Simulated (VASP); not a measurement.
# OsSe (Imm2) in VASP: single point with PBEsol

Aim: the single point of OsSe with PBEsol.

Everything below comes from runs of VASP 6.6.1. Logs are shortened: lines on timing, memory, paths and dates and some standing lists are left out, and cuts for length are marked.

**1. The cell of the first run**

Symmetry: Imm2, No. 44, orthorhombic system. Conventional cell: a = 3.811 Å, b = 3.888 Å, c = 5.444 Å, α = 90.00°, β = 90.00°, γ = 90.00°. Within 3.1 Å of Os (site symmetry mm2) lie 4 Se at 2.34 to 2.37 Å. Within 3.1 Å of Se (site symmetry mm2) lie 4 Os at 2.34 to 2.37 Å.

**2. Single point, PBEsol, collinear spin**

File INCAR:

```
SYSTEM = OsSe
ALGO = Normal ; EDIFF = 1E-6
ENCUT = 520 ; GGA = PS
ISIF = 2 ; ISMEAR = 0
ISPIN = 2 ; LASPH = .True.
LCHARG = .False. ; LMAXMIX = 4
LORBIT = 11 ; LREAL = .False.
LWAVE = .False. ; MAGMOM = 0.05 0
NBANDS = 18 ; NELM = 150
PREC = Accurate ; SIGMA = 0.05
```

File KPOINTS:

```
k-points
0
Gamma
  10 10 10
  0 0 0
```

File POSCAR:

```
OsSe
1.0
    0.0000000000      2.7491477021      2.7491477021
    2.7219284179      0.0272192842      2.7219284179
    2.7219284179      2.7219284179      0.0272192842
Os Se
1 1
Direct
    0.0000000000      0.0000000000      0.0000000000
    0.2500000000      0.2500000000      0.2500000000
```

Potentials or basis: VASP PAW PBE potentials, release 64 (Os, Se).

Started as:

```bash
> cat potpaw_PBE.64/Os/POTCAR potpaw_PBE.64/Se/POTCAR > POTCAR
> mpirun -np 1 vasp_std > vasp.out
```

OUTCAR:

```text
SYSTEM = OsSe
   EDIFF = 1E-6
   ENCUT = 520
   GGA = PS
   ISIF = 2
   ISMEAR = 0
   ISPIN = 2
   LASPH = .True.
   LORBIT = 11
   LREAL = .False.
   NELM = 150
   PREC = Accurate

 ion  position               nearest neighbor table
   1  0.000  0.000  0.000-   2 2.34   2 2.34   2 2.37   2 2.37
   2  0.250  0.250  0.250-   1 2.34   1 2.34   1 2.37   1 2.37

  LATTYP: Found a body centered orthorhombic cell.
 ALAT       =     3.8108942035
 B/A-ratio  =     1.0202020202
 C/A-ratio  =     1.4284985479

  Lattice vectors:

 A1 = (  -2.7219284179,   2.7219284179,   0.0272192842)
 A2 = (  -2.7219284179,  -2.7219284179,  -0.0272192842)
 A3 = (   2.7219284179,   0.0272192842,   2.7219284179)

Analysis of symmetry for initial positions (statically):
=====================================================================
 Subroutine PRICEL returns:
 Original cell was already a primitive cell.

 Routine SETGRP: Setting up the symmetry group for a
 body centered orthorhombic supercell.

 Subroutine GETGRP returns: Found  4 space group operations
 (whereof  4 operations were pure point group operations)
 out of a pool of  8 trial point group operations.

The static configuration has the point symmetry C_2v.

Analysis of symmetry for dynamics (positions and initial velocities):
=====================================================================
 Subroutine PRICEL returns:
 Original cell was already a primitive cell.

 Routine SETGRP: Setting up the symmetry group for a
 body centered orthorhombic supercell.

 Subroutine GETGRP returns: Found  4 space group operations
 (whereof  4 operations were pure point group operations)
 out of a pool of  8 trial point group operations.

The dynamic configuration has the point symmetry C_2v.

Analysis of structural, dynamic, and magnetic symmetry:
=====================================================================
 Subroutine PRICEL returns:
 Original cell was already a primitive cell.

 Routine SETGRP: Setting up the symmetry group for a
 body centered orthorhombic supercell.

 Subroutine GETGRP returns: Found  4 space group operations
 (whereof  4 operations were pure point group operations)
 out of a pool of  8 trial point group operations.

The overall configuration has the point symmetry C_2v.

 Subroutine INISYM returns: Found  4 space group operations
 (whereof  4 operations are pure point group operations),
 and found     1 'primitive' translations

----------------------------------------------------------------------------------------

                                     Primitive cell

  volume of cell :      40.3289

  direct lattice vectors                    reciprocal lattice vectors
     0.000000000  2.749147702  2.749147702    -0.183693295  0.181874550  0.181874550
     2.721928418  0.027219284  2.721928418     0.183693295 -0.185548783  0.185548783
     2.721928418  2.721928418  0.027219284     0.183693295  0.185548783 -0.185548783

  length of vectors
     3.887881965  3.849484318  3.849484318     0.316069502  0.320312236  0.320312236

  position of ions in fractional coordinates (direct lattice)
     0.000000000  0.000000000  0.000000000
     0.250000000  0.250000000  0.250000000

  ion indices of the primitive-cell ions
   primitive index   ion index
                 1           1
                 2           2

----------------------------------------------------------------------------------------

 KPOINTS: k-points

Automatic generation of k-mesh.
 Grid dimensions read from file:
 generate k-points for:   10   10   10

 Generating k-lattice:

  Cartesian coordinates                     Fractional coordinates (reciprocal lattice)
    -0.018369330  0.018187455  0.018187455     0.100000000  0.000000000  0.000000000
     0.018369330 -0.018554878  0.018554878     0.000000000  0.100000000 -0.000000000
     0.018369330  0.018554878 -0.018554878     0.000000000  0.000000000  0.100000000

  Length of vectors
     0.031606950  0.032031224  0.032031224

  Shift w.r.t. Gamma in fractional coordinates (k-lattice)
     0.000000000  0.000000000  0.000000000

 Subroutine IBZKPT returns following result:
 ===========================================

 Found    171 irreducible k-points:

 Following reciprocal coordinates:
            Coordinates               Weight
  0.000000  0.000000  0.000000      1.000000
  0.100000 -0.000000 -0.000000      4.000000
  0.200000 -0.000000 -0.000000      4.000000
  0.300000  0.000000  0.000000      4.000000
  0.400000 -0.000000 -0.000000      4.000000
  0.500000  0.000000  0.000000      2.000000
[... 16 lines left out ...]
 -0.400000  0.200000  0.000000      8.000000
 -0.300000  0.200000 -0.000000      8.000000
 [... further k-points ...]
   k-points           NKPTS =    171   k-points in BZ     NKDIM =    171   number of bands    NBANDS=     18
   number of dos      NEDOS =    301   number of ions     NIONS =      2
   total plane-waves  NPLWV =  27000
   dimension x,y,z NGX =    30 NGY =   30 NGZ =   30
   dimension x,y,z NGXF=    60 NGYF=   60 NGZF=   60
   ions per type =               1   1
   NGX,Y,Z   is equivalent  to a cutoff of  12.83, 12.96, 12.96 a.u.
   NGXF,Y,Z  is equivalent  to a cutoff of  25.66, 25.91, 25.91 a.u.
 SYSTEM =  OsSe
   PREC   = accura    normal or accurate (medium, high low for compatibility)
   ISTART =      0    job   : 0-new  1-cont  2-samecut
   ICHARG =      2    charge: 1-file 2-atom 10-const
   ISPIN  =      2    spin polarized calculation?
   LNONCOLLINEAR =      F non collinear calculations
   LSORBIT =      F    spin-orbit coupling
   LASPH  =      T    aspherical Exc in radial PAW
   ENCUT  =  520.0 eV  38.22 Ry    6.18 a.u.   7.23  7.16  7.16*2*pi/ulx,y,z
   NELM   =    150;   NELMIN=  2; NELMDL= -5     # of ELM steps
   EDIFF  = 0.1E-05   stopping-criterion for ELM
   LREAL  =      F    real-space projection
   EDIFFG = 0.1E-04   stopping-criterion for IOM
   NSW    =      0    number of steps for IOM
   IBRION =     -1    ionic relax: 0-MD 1-quasi-New 2-CG
   NFREE  =      0    steps in history (QN), initial steepest desc. (CG)
   ISIF   =      2    stress and relaxation
   ISYM   =      2    0-nonsym 1-usesym 2-fastsym
   POTIM  = 0.5000    time-step for ionic-motion
   TEBEG  =    0.0;   TEEND  =   0.0 temperature during run
   PSTRESS=    0.0 pullay stress
   NELECT =      14.0000    total number of electrons
   NUPDOWN=      -1.0000    fix difference up-down
   EMIN   =  10.00;   EMAX   =-10.00  energy-range for DOS
   EFERMI =   0.00;   METHOD = LEGACY
   ISMEAR =     0;   SIGMA  =   0.05  broadening in eV -4-tet -1-fermi 0-gaus
   EFERMI_NEDOS =   21; number of points for ismear=-14 and -15
   IALGO  =     38    algorithm
   IMIX   =      4    mixing-type and parameters
     AMIX     =   0.40;   BMIX     =  1.00
     AMIX_MAG =   1.60;   BMIX_MAG =  1.00
  volume/ion in A,a.u.               =      20.16       136.08
  Fermi-wavevector in a.u.,A,eV,Ry     =   1.150567  2.174257 18.011456  1.323805
  Thomas-Fermi vector in A             =   2.287230
   LORBIT       =     11    0 simple, 1 ext, 2 COOP (PROOUT), +10 PAW based schemes
   GGA     = PS    functional components
   LHFCALC =     F    Hartree Fock is set to
   AEXX    =    0.0000 exact exchange contribution
   IVDW    =     0    specifies the selected vdW correction
   LEPSILON=     F    determine dielectric tensor
   LRPA    =     F    only Hartree local field effects (RPA)
 spin polarized calculation
 Gauss-broadening in eV      SIGMA  =   0.05
  energy-cutoff  :      520.00
  volume of cell :       40.33
 maximum number of plane-waves:      1103
 NGX is ok and might be reduce to    30
   NGX = 15   NGY = 15   NGZ = 15

 number of electron      14.0000001 magnetization       0.0008465

 Free energy of the ion-electron system (eV)
  ---------------------------------------------------
  ext. energy  EPLUGINS =         0.00000000
  ---------------------------------------------------
  free energy    TOTEN  =       -14.65697269 eV

  energy without entropy =      -14.65358008  energy(sigma->0) =      -14.65527638

 E-fermi :   5.6067     XC(G=0): -11.0134

 val. band max:        5.6054923811   @ k =   0.5000   0.4000   0.1000
 cond. band min:       5.6102425105   @ k =   0.5000   0.4000   0.0000
 fundamental gap:      0.0047501294
 Fermi energy:         5.6066878488

 spin component 1

 k-point     1 :       0.0000    0.0000    0.0000
  band No.  band energies     occupation
      1     -10.3313      1.00000
      2      -0.4616      1.00000
      3      -0.4548      1.00000
      4      -0.4442      1.00000
      5       3.6750      1.00000
      6       3.6776      1.00000
[... 10 lines left out ...]
     17      19.4571      0.00000
     18      20.4222      0.00000
[... 463 lines left out ...]
 k-point    24 :      -0.3000    0.2000   -0.0000
  band No.  band energies     occupation
      1      -9.4181      1.00000
      2      -1.0983      1.00000
      3      -0.3310      1.00000
      4       0.1142      1.00000
      5       3.4415      1.00000
      6       3.7995      1.00000
[... 10 lines left out ...]
     17      21.3176      0.00000
     18      23.5626      0.00000

 [... further k-points ...]

 spin component 2

 k-point     1 :       0.0000    0.0000    0.0000
  band No.  band energies     occupation
      1     -10.3312      1.00000
      2      -0.4613      1.00000
      3      -0.4545      1.00000
      4      -0.4439      1.00000
      5       3.6754      1.00000
      6       3.6781      1.00000
[... 10 lines left out ...]
     17      19.4574      0.00000
     18      20.4213      0.00000
[... 463 lines left out ...]
 k-point    24 :      -0.3000    0.2000   -0.0000
  band No.  band energies     occupation
      1      -9.4180      1.00000
      2      -1.0981      1.00000
      3      -0.3307      1.00000
      4       0.1144      1.00000
      5       3.4419      1.00000
      6       3.8000      1.00000
[... 10 lines left out ...]
     17      21.3178      0.00000
     18      23.5629      0.00000

 [... further k-points ...]
[... 5 lines left out ...]
  --------------------------------------------------------------------------------------
  -------------------------------------------------------------------------------------
  Total        0.3107381      0.2867771      0.2867771      0.0000000     -0.4524681      0.0000000
  in kB       12.3449260     11.3930076     11.3930076      0.0000000    -17.9755363      0.0000000
  external PRESSURE =      11.7103137 kB  Pullay stress =       0.0000000 kB

 VOLUME and BASIS-vectors are now :
 -----------------------------------------------------------------------------
  energy-cutoff  :      520.00
  volume of cell :       40.33
      direct lattice vectors                 reciprocal lattice vectors
     0.000000000  2.749147702  2.749147702    -0.183693295  0.181874550  0.181874550
     2.721928418  0.027219284  2.721928418     0.183693295 -0.185548783  0.185548783
     2.721928418  2.721928418  0.027219284     0.183693295  0.185548783 -0.185548783

 POSITION                                       TOTAL-FORCE (eV/Angst)
 -----------------------------------------------------------------------------------
      0.00000      0.00000      0.00000         0.357206     -0.000000     -0.000000
      1.36096      1.37457      1.37457        -0.357206      0.000000      0.000000
 -----------------------------------------------------------------------------------
    total drift:                                0.000321      0.000000      0.000000

  FREE ENERGIE OF THE ION-ELECTRON SYSTEM (eV)
  ---------------------------------------------------
  free  energy   TOTEN  =       -14.6569726880 eV

  energy  without entropy=      -14.6535800799  energy(sigma->0) =      -14.65527638

 total charge

# of ion       s       p       d       tot
------------------------------------------
    1        0.606   0.491   6.281   7.378
    2        1.420   2.335   0.209   3.965
--------------------------------------------------
tot          2.026   2.826   6.491  11.342

 magnetization (x)

# of ion       s       p       d       tot
------------------------------------------
    1        0.000   0.000   0.001   0.001
    2        0.000  -0.000   0.000   0.000
--------------------------------------------------
tot          0.000   0.000   0.001   0.001
```

It took 3 min on 1 thread of AMD EPYC 7R13 (Zen 3), shared host; peak memory 0.31 GiB.

What came out:

```yaml
Free_energy: -14.6570 eV
Pressure: 1.2 GPa
Largest_force: 0.357 eV/Å
Band_gap_on_the_k_mesh: zero (filled and empty bands overlap)
Net_moment: 0.00 μB per cell
Valence_electrons_inside_the_program's_atomic_spheres: Os 7.38; Se 3.96
```

Forces in eV/Å, atoms in the order of the input:
```
Os   0.357  0.000  0.000
Se  -0.357  0.000  0.000
```

Caveat: the PAW data sets were made with another functional, which shifts forces and pressure a little; spin-orbit coupling is left out, which moves the levels of the heavy elements.
